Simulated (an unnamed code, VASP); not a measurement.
**CsSe in VASP and in the unnamed code**

The input INCAR:

```
SYSTEM = CsSe
PREC = Accurate
ENCUT = 600
EDIFF = 1E-6
ISMEAR = 0
SIGMA = 0.1
LREAL = .FALSE.
LASPH = .TRUE.
NELM = 80
ALGO = Fast
ISIF = 3
LWAVE = .FALSE.
LCHARG = .FALSE.
GGA = PE
IBRION = 2
NSW = 100
EDIFFG = -0.01
```

File KPOINTS:

```
regular mesh
0
G
  14 14 14
  0 0 0
```

File POSCAR:

```
CsSe
1.0
    0.0000000000      3.6357785810      3.6357785810
    3.6357785810      0.0000000000      3.6357785810
    3.6357785810      3.6357785810      0.0000000000
Cs Se
1 1
Direct
    0.0000000000      0.0000000000      0.0000000000
    0.5000000000      0.5000000000      0.5000000000
```

Input for the unnamed code:

```yaml
crystal:
  lattice:
    - [0.0, 3.635778581, 3.635778581]
    - [3.635778581, 0.0, 3.635778581]
    - [3.635778581, 3.635778581, 0.0]
  atoms:
    - { symbol: Cs, position: [0.0, 0.0, 0.0] }
    - { symbol: Se, position: [0.5, 0.5, 0.5] }
basis:
  ecutwfc: 420
kpoints:
  mp_grid: { grid: [14, 14, 14] }
hamiltonian:
  xc: pbe
scf:
  occupations: { method: gaussian, width: 0.1 }
output:
  forces: true
  stress: true
  eigenvalues: true
relax:
  adjacent_minimum: "off"
  f_tol: 0.01
  max_steps: 80
  cell: { stress_tol: 0.05 }
```

Alike in both runs: task relaxation of cell and atoms; functional PBE; k mesh 14 × 14 × 14; occupations gaussian, width 0.1 eV; no spin polarisation.

```csv
,VASP,unnamed code
version,VASP 6.6.1,unnamed code
potentials or method,"VASP PAW PBE potentials, release 64 (Cs_sv, Se)","scalar-relativistic, plane waves, PAW"
plane-wave cutoff (eV),600,420
valence electrons in the cell,15,25
```

```csv
,VASP,unnamed code,unnamed code less VASP
"gap on the k mesh at the Fermi level, each at its own relaxed structure (eV)",none,none,-
relaxed volume (Å³/atom),49.57,49.59,+0.022
relaxed length of the cell vector where the two differ most in proportion (Å),5.195,5.196,+0.0008
```

A gap of «none» marks a metal or a gap that the smearing closes. VASP's potentials hold 15 valence electrons a cell and the unnamed code's 25, so a difference there can come from the potentials and not from the codes.

Neither program's run includes spin-orbit coupling.

Time and hardware:

|  | VASP | unnamed code |
| --- | --- | --- |
| wall time | not given | 50 s |
| run on | 1 core | 1 thread |
| processor | virtual AMD Turin | Arm Neoverse V1 |
| launch command | `mpirun -np 1 vasp_std > vasp.out` | `dft run input.yaml --threads 1 --pin off --max-ram 2560MiB --backend cpu --events-out ev --progress --plain --runs-dir out` |

Each run was timed once on a host shared with other jobs, which can slow it. The unnamed code's time covers its whole relaxation, of 4 steps. The unnamed code was a development build.
